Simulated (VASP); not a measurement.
A run of VASP 6.6.1:

The input INCAR:

```
ALGO = Normal
EDIFF = 1E-7
EDIFFG = -0.04
ENCUT = 500
GGA = PE
GGA_COMPAT = F
IBRION = 2
ISIF = 3
ISMEAR = 0
LASPH = T
LCHARG = F
LREAL = F
LWAVE = F
NELM = 120
NELMIN = 4
NSW = 90
PREC = Accurate
SIGMA = 0.1
```

Contents of KPOINTS:

```
k-points
0
Gamma
  6 6 6
```

File POSCAR:

```
Ta2H
1.0
    0.0000000000      2.7345034600      2.7345034600
    2.7345034600      0.0000000000      2.7345034600
    2.7345034600      2.7345034600      0.0000000000
Ta H
2 1
Direct
    0.7500000000      0.7500000000      0.7500000000
    0.0000000000      0.0000000000      0.0000000000
    0.2500000000      0.2500000000      0.2500000000
```

Potentials or basis: VASP PAW PBE potentials, release 64 (Ta_pv, H).

Command:

```console
$ cat potpaw_PBE.64/Ta_pv/POTCAR potpaw_PBE.64/H/POTCAR > POTCAR
$ mpirun -np 1 vasp_std > vasp.out
```

Hardware: 1 thread of Intel Xeon 8481C (shared host).

Task: How long does it take, and how much memory?

Result: It took 42 s on 1 thread of Intel Xeon 8481C, with other jobs on the host, peak memory 0.16 GiB. Counts: scf iterations 39, k points 16, ion steps 3.
